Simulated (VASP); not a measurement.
# TePt2Se (P-6m2) in VASP: single point with PBE

Aim: the single point of TePt2Se with PBE.

Everything below comes from runs of VASP 6.6.1. Logs are shortened: lines on timing, memory, paths and dates and some standing lists are left out, and cuts for length are marked.

### Step 1. The cell of the first run

The structure is hexagonal, space group P-6m2 (No. 187). Conventional cell: a = 4.146 Å, b = 4.146 Å, c = 5.586 Å, α = 90.00°, β = 90.00°, γ = 120.00°. Within 3.7 Å of Te (site symmetry -6m2) lie 6 Pt at 2.78 Å and 6 Se at 3.68 Å. Pt (site symmetry 3m) has 2 Pt at 2.75 to 2.83 Å and 3 Se at 2.76 Å and 3 Te at 2.78 Å within 3.6 Å. Within 3.7 Å of Se (site symmetry -6m2) lie 6 Pt at 2.76 Å and 6 Te at 3.68 Å.

### Step 2. Single point, PBE

File INCAR:

```
PREC = Accurate
ENCUT = 500
EDIFF = 1E-6
ISMEAR = -1
SIGMA = 0.15
LREAL = False
LASPH = True
NELM = 120
ALGO = Normal
ISIF = 2
LWAVE = False
LCHARG = False
GGA = PE
NBANDS = 24
GGA_COMPAT = False
```

File KPOINTS:

```
Automatic mesh
0
Gamma
  12 12 8
```

File POSCAR:

```
TePt2Se
1.0
    4.1461447969      0.0000000000      0.0000000000
   -2.0730723985      3.5906667219      0.0000000000
    0.0000000000      0.0000000000      5.5863289834
Te Pt Se
1 2 1
Direct
    0.3333333333      0.6666666667      0.5000000000
    0.6666666667      0.3333333333      0.7535466880
    0.6666666667      0.3333333333      0.2464533120
    0.0000000000      0.0000000000      0.0000000000
```

Potentials or basis: VASP PAW PBE potentials, release 64 (Te, Pt, Se).

On the command line:

```
$ cat potpaw_PBE.64/Te/POTCAR potpaw_PBE.64/Pt/POTCAR potpaw_PBE.64/Se/POTCAR > POTCAR
$ mpirun -np 1 vasp_std > vasp.out
```

OUTCAR:

```text
PREC = Accurate
   ENCUT = 500
   EDIFF = 1E-6
   ISMEAR = -1
   LREAL = False
   LASPH = True
   NELM = 120
   ISIF = 2
   GGA = PE

 ion  position               nearest neighbor table
   1  0.333  0.667  0.500-   2 2.78   3 2.78   2 2.78   3 2.78   2 2.78   3 2.78
   2  0.667  0.333  0.754-   3 2.75   4 2.76   4 2.76   4 2.76   1 2.78   1 2.78   1 2.78   3 2.83

   3  0.667  0.333  0.246-   2 2.75   4 2.76   4 2.76   4 2.76   1 2.78   1 2.78   1 2.78   2 2.83

   4  0.000  0.000  0.000-   2 2.76   3 2.76   2 2.76   3 2.76   2 2.76   3 2.76

  LATTYP: Found a hexagonal cell.
 ALAT       =     4.1461447969
 C/A-ratio  =     1.3473550146

  Lattice vectors:

 A1 = (   4.1461447969,   0.0000000000,   0.0000000000)
 A2 = (  -2.0730723985,   3.5906667219,   0.0000000000)
 A3 = (   0.0000000000,   0.0000000000,   5.5863289834)

Analysis of symmetry for initial positions (statically):
=====================================================================
 Subroutine PRICEL returns:
 Original cell was already a primitive cell.

 Routine SETGRP: Setting up the symmetry group for a
 hexagonal supercell.

 Subroutine GETGRP returns: Found 12 space group operations
 (whereof 12 operations were pure point group operations)
 out of a pool of 24 trial point group operations.

The static configuration has the point symmetry D_3h.

Analysis of symmetry for dynamics (positions and initial velocities):
=====================================================================
 Subroutine PRICEL returns:
 Original cell was already a primitive cell.

 Routine SETGRP: Setting up the symmetry group for a
 hexagonal supercell.

 Subroutine GETGRP returns: Found 12 space group operations
 (whereof 12 operations were pure point group operations)
 out of a pool of 24 trial point group operations.

The dynamic configuration has the point symmetry D_3h.

 Subroutine INISYM returns: Found 12 space group operations
 (whereof 12 operations are pure point group operations),
 and found     1 'primitive' translations

----------------------------------------------------------------------------------------

                                     Primitive cell

  volume of cell :      83.1660

  direct lattice vectors                    reciprocal lattice vectors
     4.146144797  0.000000000  0.000000000     0.241187910  0.139249905  0.000000000
    -2.073072398  3.590666722  0.000000000     0.000000000  0.278499810  0.000000000
     0.000000000  0.000000000  5.586328983     0.000000000  0.000000000  0.179008433

  length of vectors
     4.146144797  4.146144797  5.586328983     0.278499810  0.278499810  0.179008433

  position of ions in fractional coordinates (direct lattice)
     0.333333333  0.666666667  0.500000000
     0.666666667  0.333333333  0.753546688
     0.666666667  0.333333333  0.246453312
     0.000000000  0.000000000  0.000000000

  ion indices of the primitive-cell ions
   primitive index   ion index
                 1           1
                 2           2
                 3           3
                 4           4

----------------------------------------------------------------------------------------

 KPOINTS: Automatic mesh

Automatic generation of k-mesh.
 Grid dimensions read from file:
 generate k-points for:   12   12    8

 Generating k-lattice:

  Cartesian coordinates                     Fractional coordinates (reciprocal lattice)
     0.020098993  0.011604159  0.000000000     0.083333333  0.000000000  0.000000000
     0.000000000  0.023208318  0.000000000     0.000000000  0.083333333  0.000000000
     0.000000000  0.000000000  0.022376054     0.000000000  0.000000000  0.125000000

  Length of vectors
     0.023208318  0.023208318  0.022376054

  Shift w.r.t. Gamma in fractional coordinates (k-lattice)
     0.000000000  0.000000000  0.000000000

 Subroutine IBZKPT returns following result:
 ===========================================

 Found     95 irreducible k-points:

 Following reciprocal coordinates:
            Coordinates               Weight
  0.000000  0.000000  0.000000      1.000000
  0.083333 -0.000000  0.000000      6.000000
  0.166667 -0.000000  0.000000      6.000000
  0.250000  0.000000  0.000000      6.000000
  0.333333  0.000000  0.000000      6.000000
  0.416667 -0.000000  0.000000      6.000000
[... 16 lines left out ...]
  0.250000  0.000000  0.125000     12.000000
  0.333333  0.000000  0.125000     12.000000
 [... further k-points ...]
   k-points           NKPTS =     95   k-points in BZ     NKDIM =     95   number of bands    NBANDS=     24
   number of dos      NEDOS =    301   number of ions     NIONS =      4
   total plane-waves  NPLWV =  37800
   dimension x,y,z NGX =    30 NGY =   30 NGZ =   42
   dimension x,y,z NGXF=    60 NGYF=   60 NGZF=   84
   ions per type =               1   2   1
   NGX,Y,Z   is equivalent  to a cutoff of  12.03, 12.03, 12.50 a.u.
   NGXF,Y,Z  is equivalent  to a cutoff of  24.06, 24.06, 25.00 a.u.
 SYSTEM =  unknown system
   PREC   = accura    normal or accurate (medium, high low for compatibility)
   ISTART =      0    job   : 0-new  1-cont  2-samecut
   ICHARG =      2    charge: 1-file 2-atom 10-const
   ISPIN  =      1    spin polarized calculation?
   LNONCOLLINEAR =      F non collinear calculations
   LSORBIT =      F    spin-orbit coupling
   LASPH  =      T    aspherical Exc in radial PAW
   ENCUT  =  500.0 eV  36.75 Ry    6.06 a.u.   7.56  7.56 10.19*2*pi/ulx,y,z
   NELM   =    120;   NELMIN=  2; NELMDL= -5     # of ELM steps
   EDIFF  = 0.1E-05   stopping-criterion for ELM
   LREAL  =      F    real-space projection
   EDIFFG = 0.1E-04   stopping-criterion for IOM
   NSW    =      0    number of steps for IOM
   IBRION =     -1    ionic relax: 0-MD 1-quasi-New 2-CG
   NFREE  =      0    steps in history (QN), initial steepest desc. (CG)
   ISIF   =      2    stress and relaxation
   ISYM   =      2    0-nonsym 1-usesym 2-fastsym
   POTIM  = 0.5000    time-step for ionic-motion
   TEBEG  =    0.0;   TEEND  =   0.0 temperature during run
   PSTRESS=    0.0 pullay stress
   NELECT =      32.0000    total number of electrons
   NUPDOWN=      -1.0000    fix difference up-down
   EMIN   =  10.00;   EMAX   =-10.00  energy-range for DOS
   EFERMI =   0.00;   METHOD = LEGACY
   ISMEAR =    -1;   SIGMA  =   0.15  broadening in eV -4-tet -1-fermi 0-gaus
   EFERMI_NEDOS =   21; number of points for ismear=-14 and -15
   IALGO  =     38    algorithm
   IMIX   =      4    mixing-type and parameters
     AMIX     =   0.40;   BMIX     =  1.00
     AMIX_MAG =   1.60;   BMIX_MAG =  1.00
  volume/ion in A,a.u.               =      20.79       140.31
  Fermi-wavevector in a.u.,A,eV,Ry     =   1.190720  2.250134 19.290516  1.417813
  Thomas-Fermi vector in A             =   2.326798
   LORBIT       =      0    0 simple, 1 ext, 2 COOP (PROOUT), +10 PAW based schemes
   GGA     = PE    functional components
   LHFCALC =     F    Hartree Fock is set to
   AEXX    =    0.0000 exact exchange contribution
   IVDW    =     0    specifies the selected vdW correction
   LEPSILON=     F    determine dielectric tensor
   LRPA    =     F    only Hartree local field effects (RPA)
 non-spin polarized calculation
  energy-cutoff  :      500.00
  volume of cell :       83.17
 maximum number of plane-waves:      2139
   NGX = 15   NGY = 15   NGZ = 21

 number of electron      32.0000002 magnetization

 Free energy of the ion-electron system (eV)
  ---------------------------------------------------
  ext. energy  EPLUGINS =         0.00000000
  ---------------------------------------------------
  free energy    TOTEN  =       -19.44477979 eV

  energy without entropy =      -19.27123240  energy(sigma->0) =      -19.35800610

 E-fermi :   8.1051     XC(G=0): -11.1032

 val. band max:        8.1028687608   @ k =   0.1667   0.1667   0.3750
 cond. band min:       8.1084624695   @ k =   0.1667  -0.0000   0.1250
 fundamental gap:      0.0055937087
 Fermi energy:         8.1051220329

 k-point     1 :       0.0000    0.0000    0.0000
  band No.  band energies     occupation
      1      -6.3759      2.00000
      2      -3.9843      2.00000
      3       1.1886      2.00000
      4       2.2302      2.00000
      5       2.2302      2.00000
      6       2.8839      2.00000
[... 16 lines left out ...]
     23      16.5060      0.00000
     24      16.5140      0.00000

 k-point     2 :       0.0833   -0.0000    0.0000
  band No.  band energies     occupation
      1      -6.3225      2.00000
      2      -4.0019      2.00000
      3       1.2808      2.00000
      4       2.2528      2.00000
      5       2.3064      2.00000
      6       2.8396      2.00000
[... 16 lines left out ...]
     23      15.1158      0.00000
     24      16.0809      0.00000

 k-point     3 :       0.1667   -0.0000    0.0000
  band No.  band energies     occupation
      1      -6.1713      2.00000
      2      -4.0451      2.00000
      3       1.5518      2.00000
      4       2.3104      2.00000
      5       2.4763      2.00000
      6       2.6846      2.00000
[... 16 lines left out ...]
     23      14.4310      0.00000
     24      15.2751      0.00000
[... 514 lines left out ...]
 k-point    23 :       0.2500    0.0000    0.1250
  band No.  band energies     occupation
      1      -5.9193      2.00000
      2      -4.1384      2.00000
      3       1.8718      2.00000
      4       2.1329      2.00000
      5       2.4292      2.00000
      6       3.1379      2.00000
[... 16 lines left out ...]
     23      14.7023      0.00000
     24      15.5745      0.00000

 k-point    24 :       0.3333    0.0000    0.1250
  band No.  band energies     occupation
      1      -5.6964      2.00000
      2      -4.1256      2.00000
      3       1.3957      2.00000
      4       2.2834      2.00000
      5       2.4631      2.00000
      6       3.3099      2.00000
[... 16 lines left out ...]
     23      15.1049      0.00000
     24      16.0618      0.00000

 [... further k-points ...]

------------------------ aborting loop because EDIFF is reached ----------------------------------------

  FORCE on cell =-STRESS in cart. coord.  units (eV):
  Direction    XX          YY          ZZ          XY          YZ          ZX
  --------------------------------------------------------------------------------------
  -------------------------------------------------------------------------------------
  Total       -0.1079691     -0.1079691     -0.1071963      0.0000000     -0.0000000      0.0000000
  in kB       -2.0800022     -2.0800022     -2.0651155      0.0000000     -0.0000000      0.0000000
  external PRESSURE =      -2.0750400 kB  Pullay stress =       0.0000000 kB

 VOLUME and BASIS-vectors are now :
 -----------------------------------------------------------------------------
  energy-cutoff  :      500.00
  volume of cell :       83.17
      direct lattice vectors                 reciprocal lattice vectors
     4.146144797  0.000000000  0.000000000     0.241187910  0.139249905  0.000000000
    -2.073072398  3.590666722  0.000000000     0.000000000  0.278499810  0.000000000
     0.000000000  0.000000000  5.586328983     0.000000000  0.000000000  0.179008433

 POSITION                                       TOTAL-FORCE (eV/Angst)
 -----------------------------------------------------------------------------------
     -0.00000      2.39378      2.79316         0.000000     -0.000000      0.000000
      2.07307      1.19689      4.20956         0.000000      0.000000     -0.010957
      2.07307      1.19689      1.37677         0.000000      0.000000      0.010957
      0.00000      0.00000      0.00000        -0.000000     -0.000000      0.000000
 -----------------------------------------------------------------------------------
    total drift:                               -0.000000      0.000000      0.000000

  FREE ENERGIE OF THE ION-ELECTRON SYSTEM (eV)
  ---------------------------------------------------
  free  energy   TOTEN  =       -19.4447797948 eV

  energy  without entropy=      -19.2712323974  energy(sigma->0) =      -19.35800610
```

It took 3.8 min on 1 thread of Intel Xeon (Emerald Rapids), shared host; peak memory 0.32 GiB.

What came out:

| Item | Value |
| --- | --- |
| Free energy | -19.4448 eV |
| Pressure | -0.2 GPa |
| Largest force | 0.011 eV/Å |
| Band gap on the k mesh | zero (bands 16 and 17 overlap by 1.31 eV) |

Forces in eV/Å, atoms in the order of the input:
```
Te   0.000  0.000  0.000
Pt   0.000  0.000 -0.011
Pt   0.000  0.000  0.011
Se   0.000  0.000  0.000
```

Levels at points of the mesh, in eV from the Fermi level:
| k point | band 13 | band 14 | band 15 | band 16 | band 17 | band 18 | band 19 | band 20 |
| --- | --- | --- | --- | --- | --- | --- | --- | --- |
| (0.00, 0.00, 0.00) | -1.71 | -1.71 | -0.31 | 0.71 | 0.90 | 2.22 | 2.22 | 2.39 |
| (0.50, 0.00, 0.00) | -2.17 | -1.89 | -1.71 | -1.61 | 1.43 | 2.24 | 3.67 | 4.07 |
| (0.00, 0.00, 0.50) | -2.90 | -2.30 | 0.46 | 0.46 | 1.38 | 1.38 | 3.90 | 3.97 |
| (0.50, 0.00, 0.50) | -2.61 | -2.54 | -0.56 | 0.07 | 0.24 | 0.45 | 2.20 | 2.77 |

Caveat: spin-orbit coupling is left out, which moves the levels of the heavy elements.
